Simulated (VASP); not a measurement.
Input of a VASP 6.6.1 run:

Contents of INCAR:

```
PREC = Accurate
ENCUT = 500
EDIFF = 1E-6
ISMEAR = -1
SIGMA = 0.05
LREAL = F
LASPH = T
NELM = 120
ALGO = Normal
ISIF = 2
LWAVE = F
LCHARG = F
GGA = CA
NBANDS = 8
GGA_COMPAT = F
```

KPOINTS

```
Automatic mesh
0
Gamma
  13 13 13
```

File POSCAR:

```
As
1.0
    2.5684976530      0.0000000000      0.0000000000
    0.0000000000      2.5684976530      0.0000000000
    0.0000000000      0.0000000000      2.9957692410
As
1
Direct
    0.5000000000      0.5000000000      0.5000000000
```

Potentials or basis: VASP PAW LDA potentials, release 64 (As).

Run with:

```sh
$ cat potpaw_LDA.64/As/POTCAR > POTCAR
$ mpirun -np 1 vasp_std > vasp.out
```

Task: Predict the band gap on the k mesh.

Result: Zero (an odd number of electrons rules out a gap without spin polarisation).

Task: Estimate the pressure.

Result: 0.8 GPa.

Stress tensor (GPa, compression positive):
```
  8.32   0.00   0.00
  0.00   8.32   0.00
  0.00   0.00 -14.37
```

Caveat: the stress differs along the axes, from -14 to 8 GPa; an odd number of electrons without spin polarisation forces a metal; a magnetic or distorted state may lie lower.

Cost: the LDA single point behind this took 11 s on one MPI rank of AMD EPYC 7R13 (Zen 3). The host was shared with other jobs, which can slow a run.
